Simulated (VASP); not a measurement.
# C (P2_1/m) in VASP: settings compared

Aim: see how the results for C move with the level of theory and the settings. Levels: PBE, PBE+D3(BJ). Tasks: single point.

All numbers are computed with VASP 6.6.1; they aren't measurements. Logs are shortened: lines on timing, memory, paths and dates and some standing lists are left out, and cuts for length are marked.

**1. The cell of the first run**

The structure is monoclinic, space group P2_1/m (No. 11). Conventional cell: a = 2.294 Å, b = 8.565 Å, c = 2.425 Å, α = 90.00°, β = 118.23°, γ = 90.00°. C (site symmetry m) has 3 C at 1.35 to 1.42 Å within 1.8 Å. C (site symmetry m) has 3 C at 1.35 to 1.42 Å within 1.8 Å.

**2. Single point, PBE (atoms displaced along a vibrational mode, the cell strained)**

The input, INCAR:

```
SYSTEM = C
PREC = Accurate
ENCUT = 520
EDIFF = 1E-6
ISMEAR = 0
SIGMA = 0.15
LREAL = .False.
LASPH = .True.
NELM = 60
ALGO = Normal
ISIF = 2
LWAVE = .False.
LCHARG = .True.
GGA = PE
LELF = .True.
LVHAR = .True.
NBANDS = 16
```

The input, KPOINTS:

```
regular mesh
0
Gamma
  18 18 6
  0 0 0
```

The input, POSCAR:

```
C
1.0
    2.2938665104      0.0000000000      0.0000000000
   -1.1469332552      2.1360716891      0.0000000000
    0.0000000000      0.0000000000      8.5653080463
C
4
Direct
   -0.1154234408      0.0000000000      0.0025000000
    0.1154234408      0.0000000000      0.5025000000
    0.2179076977      0.6666666667      0.0025000000
    0.7820923023      0.3333333333      0.5025000000
```

Potentials or basis: VASP PAW PBE potentials, release 64 (C).

Launch:

```sh
$ cat potpaw_PBE.64/C/POTCAR > POTCAR
$ mpirun -np 1 vasp_std > vasp.out
```

OUTCAR:

```text
SYSTEM = C
   PREC = Accurate
   ENCUT = 520
   EDIFF = 1E-6
   ISMEAR = 0
   LREAL = .False.
   LASPH = .True.
   NELM = 60
   ISIF = 2
   GGA = PE

 ion  position               nearest neighbor table
   1  0.885  0.000  0.002-   3 1.35   3 1.35   3 1.42
   2  0.115  0.000  0.502-   4 1.35   4 1.35   4 1.42
   3  0.218  0.667  0.002-   1 1.35   1 1.35   1 1.42
   4  0.782  0.333  0.502-   2 1.35   2 1.35   2 1.42

  LATTYP: Found a base centered orthorhombic cell.
 ALAT       =     2.2938665104
 B/A-ratio  =     1.8624202232
 C/A-ratio  =     3.7340045759

  Lattice vectors:

 A1 = (   1.1469332552,  -2.1360716891,   0.0000000000)
 A2 = (   1.1469332552,   2.1360716891,   0.0000000000)
 A3 = (   0.0000000000,   0.0000000000,   8.5653080463)

Analysis of symmetry for initial positions (statically):
=====================================================================
 Subroutine PRICEL returns:
 Original cell was already a primitive cell.

 Routine SETGRP: Setting up the symmetry group for a
 base centered orthorhombic supercell.

 Subroutine GETGRP returns: Found  4 space group operations
 (whereof  1 operations were pure point group operations)
 out of a pool of  8 trial point group operations.

The static configuration has the point symmetry C_1 .
 The point group associated with its full space group is C_2h.

Analysis of symmetry for dynamics (positions and initial velocities):
=====================================================================
 Subroutine PRICEL returns:
 Original cell was already a primitive cell.

 Routine SETGRP: Setting up the symmetry group for a
 base centered orthorhombic supercell.

 Subroutine GETGRP returns: Found  4 space group operations
 (whereof  1 operations were pure point group operations)
 out of a pool of  8 trial point group operations.

The dynamic configuration has the point symmetry C_1 .
 The point group associated with its full space group is C_2h.

 Subroutine INISYM returns: Found  4 space group operations
 (whereof  1 operations are pure point group operations),
 and found     1 'primitive' translations

----------------------------------------------------------------------------------------

                                     Primitive cell

  volume of cell :      41.9688

  direct lattice vectors                    reciprocal lattice vectors
     2.293866510  0.000000000  0.000000000     0.435945159  0.234074541  0.000000000
    -1.146933255  2.136071689  0.000000000     0.000000000  0.468149082  0.000000000
     0.000000000  0.000000000  8.565308046     0.000000000  0.000000000  0.116750033

  length of vectors
     2.293866510  2.424511941  8.565308046     0.494812158  0.468149082  0.116750033

  position of ions in fractional coordinates (direct lattice)
     0.884576559  0.000000000  0.002500000
     0.115423441  0.000000000  0.502500000
     0.217907698  0.666666667  0.002500000
     0.782092302  0.333333333  0.502500000

  ion indices of the primitive-cell ions
   primitive index   ion index
                 1           1
                 2           2
                 3           3
                 4           4

----------------------------------------------------------------------------------------

 KPOINTS: regular mesh

Automatic generation of k-mesh.
 Grid dimensions read from file:
 generate k-points for:   18   18    6

 Generating k-lattice:

  Cartesian coordinates                     Fractional coordinates (reciprocal lattice)
     0.024219175  0.013004141  0.000000000     0.055555556  0.000000000  0.000000000
     0.000000000  0.026008282  0.000000000     0.000000000  0.055555556  0.000000000
     0.000000000  0.000000000  0.019458339     0.000000000  0.000000000  0.166666667

  Length of vectors
     0.027489564  0.026008282  0.019458339

  Shift w.r.t. Gamma in fractional coordinates (k-lattice)
     0.000000000  0.000000000  0.000000000

 Subroutine IBZKPT returns following result:
 ===========================================

 Found    656 irreducible k-points:

 Following reciprocal coordinates:
            Coordinates               Weight
  0.000000  0.000000  0.000000      1.000000
  0.055556 -0.000000  0.000000      2.000000
  0.055556 -0.055556  0.000000      2.000000
  0.111111 -0.000000  0.000000      2.000000
  0.111111 -0.111111  0.000000      2.000000
  0.166667 -0.000000  0.000000      2.000000
[... 16 lines left out ...]
  0.111111  0.055556  0.000000      2.000000
  0.111111 -0.166667  0.000000      2.000000
 [... further k-points ...]
   k-points           NKPTS =    656   k-points in BZ     NKDIM =    656   number of bands    NBANDS=     16
   number of dos      NEDOS =    301   number of ions     NIONS =      4
   total plane-waves  NPLWV =  20736
   dimension x,y,z NGX =    18 NGY =   18 NGZ =   64
   dimension x,y,z NGXF=    36 NGYF=   36 NGZF=  128
   ions per type =               4
   NGX,Y,Z   is equivalent  to a cutoff of  13.05, 12.34, 12.42 a.u.
   NGXF,Y,Z  is equivalent  to a cutoff of  26.09, 24.68, 24.84 a.u.
 SYSTEM =  C
   PREC   = accura    normal or accurate (medium, high low for compatibility)
   ISTART =      0    job   : 0-new  1-cont  2-samecut
   ICHARG =      2    charge: 1-file 2-atom 10-const
   ISPIN  =      1    spin polarized calculation?
   LNONCOLLINEAR =      F non collinear calculations
   LSORBIT =      F    spin-orbit coupling
   LASPH  =      T    aspherical Exc in radial PAW
   ENCUT  =  520.0 eV  38.22 Ry    6.18 a.u.   4.27  4.51 15.93*2*pi/ulx,y,z
   NELM   =     60;   NELMIN=  2; NELMDL= -5     # of ELM steps
   EDIFF  = 0.1E-05   stopping-criterion for ELM
   LREAL  =      F    real-space projection
   EDIFFG = 0.1E-04   stopping-criterion for IOM
   NSW    =      0    number of steps for IOM
   IBRION =     -1    ionic relax: 0-MD 1-quasi-New 2-CG
   NFREE  =      0    steps in history (QN), initial steepest desc. (CG)
   ISIF   =      2    stress and relaxation
   ISYM   =      2    0-nonsym 1-usesym 2-fastsym
   POTIM  = 0.5000    time-step for ionic-motion
   TEBEG  =    0.0;   TEEND  =   0.0 temperature during run
   PSTRESS=    0.0 pullay stress
   NELECT =      16.0000    total number of electrons
   NUPDOWN=      -1.0000    fix difference up-down
   EMIN   =  10.00;   EMAX   =-10.00  energy-range for DOS
   EFERMI =   0.00;   METHOD = LEGACY
   ISMEAR =     0;   SIGMA  =   0.15  broadening in eV -4-tet -1-fermi 0-gaus
   EFERMI_NEDOS =   21; number of points for ismear=-14 and -15
   IALGO  =     38    algorithm
   IMIX   =      4    mixing-type and parameters
     AMIX     =   0.40;   BMIX     =  1.00
     AMIX_MAG =   1.60;   BMIX_MAG =  1.00
  volume/ion in A,a.u.               =      10.49        70.80
  Fermi-wavevector in a.u.,A,eV,Ry     =   1.187060  2.243217 19.172111  1.409110
  Thomas-Fermi vector in A             =   2.323219
   LORBIT       =      0    0 simple, 1 ext, 2 COOP (PROOUT), +10 PAW based schemes
   GGA     = PE    functional components
   LHFCALC =     F    Hartree Fock is set to
   AEXX    =    0.0000 exact exchange contribution
   IVDW    =     0    specifies the selected vdW correction
   LEPSILON=     F    determine dielectric tensor
   LRPA    =     F    only Hartree local field effects (RPA)
 non-spin polarized calculation
 Gauss-broadening in eV      SIGMA  =   0.15
  energy-cutoff  :      520.00
  volume of cell :       41.97
 maximum number of plane-waves:      1164
 NGX is ok and might be reduce to    18

 number of electron      15.9999998 magnetization

 Free energy of the ion-electron system (eV)
  ---------------------------------------------------
  ext. energy  EPLUGINS =         0.00000000
  ---------------------------------------------------
  free energy    TOTEN  =       -36.22152535 eV

  energy without entropy =      -36.22152517  energy(sigma->0) =      -36.22152526

 E-fermi :   3.3781     XC(G=0):  -8.8669

 val. band max:        2.9430757601   @ k =   0.3889   0.2778   0.0000
 cond. band min:       3.8038210755   @ k =   0.3333   0.3333   0.0000
 fundamental gap:      0.8607453154
 Fermi energy:         3.3780994903

 k-point     1 :       0.0000    0.0000    0.0000
  band No.  band energies     occupation
      1     -17.0729      2.00000
      2     -17.0414      2.00000
      3      -5.2321      2.00000
      4      -4.7971      2.00000
      5       0.1099      2.00000
      6       0.1115      2.00000
[... 8 lines left out ...]
     15      13.3550      0.00000
     16      16.0883      0.00000

 k-point     2 :       0.0556   -0.0000    0.0000
  band No.  band energies     occupation
      1     -16.9922      2.00000
      2     -16.9609      2.00000
      3      -5.1322      2.00000
      4      -4.6989      2.00000
      5      -0.0774      2.00000
      6      -0.0758      2.00000
[... 8 lines left out ...]
     15      13.4929      0.00000
     16      15.8065      0.00000

 k-point     3 :       0.0556   -0.0556    0.0000
  band No.  band energies     occupation
      1     -16.9922      2.00000
      2     -16.9609      2.00000
      3      -5.1321      2.00000
      4      -4.6989      2.00000
      5      -0.0774      2.00000
      6      -0.0759      2.00000
[... 8 lines left out ...]
     15      13.4932      0.00000
     16      15.8001      0.00000

 k-point     4 :       0.1111   -0.0000    0.0000
  band No.  band energies     occupation
      1     -16.7507      2.00000
      2     -16.7201      2.00000
      3      -4.8334      2.00000
      4      -4.4051      2.00000
      5      -0.6378      2.00000
      6      -0.6355      2.00000
[... 8 lines left out ...]
     15      13.8307      0.00000
     16      15.0116      0.00000
[... 324 lines left out ...]
 k-point    22 :       0.0556   -0.1111    0.0000
  band No.  band energies     occupation
      1     -16.8483      2.00000
      2     -16.8174      2.00000
      3      -4.9561      2.00000
      4      -4.5261      2.00000
      5      -0.7294      2.00000
      6      -0.7273      2.00000
[... 8 lines left out ...]
     15      14.0219      0.00000
     16      15.1762      0.00000

 k-point    23 :       0.1111    0.0556    0.0000
  band No.  band energies     occupation
      1     -16.5355      2.00000
      2     -16.5055      2.00000
      3      -4.5709      2.00000
      4      -4.1475      2.00000
      5      -1.4297      2.00000
      6      -1.4280      2.00000
[... 8 lines left out ...]
     15      14.2266      0.00000
     16      14.7648      0.00000

 k-point    24 :       0.1111   -0.1667    0.0000
  band No.  band energies     occupation
      1     -16.5355      2.00000
      2     -16.5055      2.00000
      3      -4.5708      2.00000
      4      -4.1476      2.00000
      5      -1.4303      2.00000
      6      -1.4275      2.00000
[... 8 lines left out ...]
     15      14.2555      0.00000
     16      14.7654      0.00000

 [... further k-points ...]
[... 5 lines left out ...]
  --------------------------------------------------------------------------------------
  -------------------------------------------------------------------------------------
  Total       19.4055237      3.3079796     -0.0091444     -0.0003049      0.0000000      0.0000000
  in kB      740.8136879    126.2834552     -0.3490908     -0.0116390      0.0000000      0.0000000
  external PRESSURE =     288.9160174 kB  Pullay stress =       0.0000000 kB

 VOLUME and BASIS-vectors are now :
 -----------------------------------------------------------------------------
  energy-cutoff  :      520.00
  volume of cell :       41.97
      direct lattice vectors                 reciprocal lattice vectors
     2.293866510  0.000000000  0.000000000     0.435945159  0.234074541  0.000000000
    -1.146933255  2.136071689  0.000000000     0.000000000  0.468149082  0.000000000
     0.000000000  0.000000000  8.565308046     0.000000000  0.000000000  0.116750033

 POSITION                                       TOTAL-FORCE (eV/Angst)
 -----------------------------------------------------------------------------------
      2.02910      0.00000      0.02141         0.001008      1.380505      0.000000
      0.26477      0.00000      4.30407        -0.001008     -1.380505      0.000000
     -0.26477      1.42405      0.02141        -0.000139     -1.381479      0.000000
      1.41170      0.71202      4.30407         0.000139      1.381479      0.000000
 -----------------------------------------------------------------------------------
    total drift:                               -0.000000      0.000000     -0.000013

  FREE ENERGIE OF THE ION-ELECTRON SYSTEM (eV)
  ---------------------------------------------------
  free  energy   TOTEN  =       -36.2215253547 eV

  energy  without entropy=      -36.2215251694  energy(sigma->0) =      -36.22152526
```

Wall time 11 min (1 thread of Intel Xeon 8259CL, shared host); peak memory 0.4 GiB.

Results:

```
Free energy   : -36.2215 eV
Pressure      : 28.9 GPa
Largest force : 1.381 eV/Å
```

Forces on the atoms (eV/Å):
```
C    0.001  1.381  0.000
C   -0.001 -1.381  0.000
C    0.000 -1.381  0.000
C    0.000  1.381  0.000
```

Stress tensor (GPa, compression positive):
```
74.08  0.00  0.00
 0.00 12.63  0.00
 0.00  0.00 -0.03
```

Caveat: the cell differs from its parent crystal (atoms displaced along a vibrational mode, the cell strained); the stress differs along the axes, from -0 to 74 GPa; this functional lacks dispersion, which binds layers or chains, so the pressure and a relaxed spacing across them are unreliable; forces of over 1 eV/Å act on the atoms, so gaps and moduli don't describe the material at rest.

**3. Single point, PBE+D3(BJ)**

The input, INCAR:

```
PREC = Accurate ; ENCUT = 520
EDIFF = 1E-7 ; ISMEAR = 0
SIGMA = 0.15 ; LREAL = F
LASPH = T ; NELM = 80
ALGO = Normal ; ISIF = 2
LWAVE = F ; LCHARG = F
GGA = PE ; IVDW = 12
NBANDS = 16
```

The input, KPOINTS:

```
regular mesh
0
Gamma
  18 18 6
```

The input, POSCAR:

```
C
1.0
    2.2938665104      0.0000000000      0.0000000000
   -1.1469332552      2.1360716891      0.0000000000
    0.0000000000      0.0000000000      8.5653080463
C
4
Direct
   -0.0576914494      0.0000000000      0.0025000000
    0.0576914494      0.0000000000      0.5025000000
    0.2756407870      0.6666666667      0.0025000000
    0.7243592130      0.3333333333      0.5025000000
```

Potentials or basis: VASP PAW PBE potentials, release 64 (C).

Launch:

```sh
$ cat potpaw_PBE.64/C/POTCAR > POTCAR
$ mpirun -np 1 vasp_std > vasp.out
```

Run time: 11 min. Hardware: 1 thread of Intel Xeon 8259CL, shared host; peak memory 0.42 GiB.

Results (log left out):

- Free energy: -36.6764 eV
- Pressure: 29.6 GPa
- Largest force: 1.372 eV/Å
- Dispersion energy per atom: -0.114 eV

Forces in eV/Å, atoms in the order of the input:
```
C    0.001  1.372  0.000
C   -0.001 -1.372  0.000
C    0.000 -1.372  0.000
C    0.000  1.372  0.000
```

Stress tensor (GPa, compression positive):
```
76.79  0.00  0.00
 0.00 13.81  0.00
 0.00  0.00 -1.70
```

Caveat: the stress differs along the axes, from -2 to 77 GPa; forces of over 1 eV/Å act on the atoms, so gaps and moduli don't describe the material at rest.
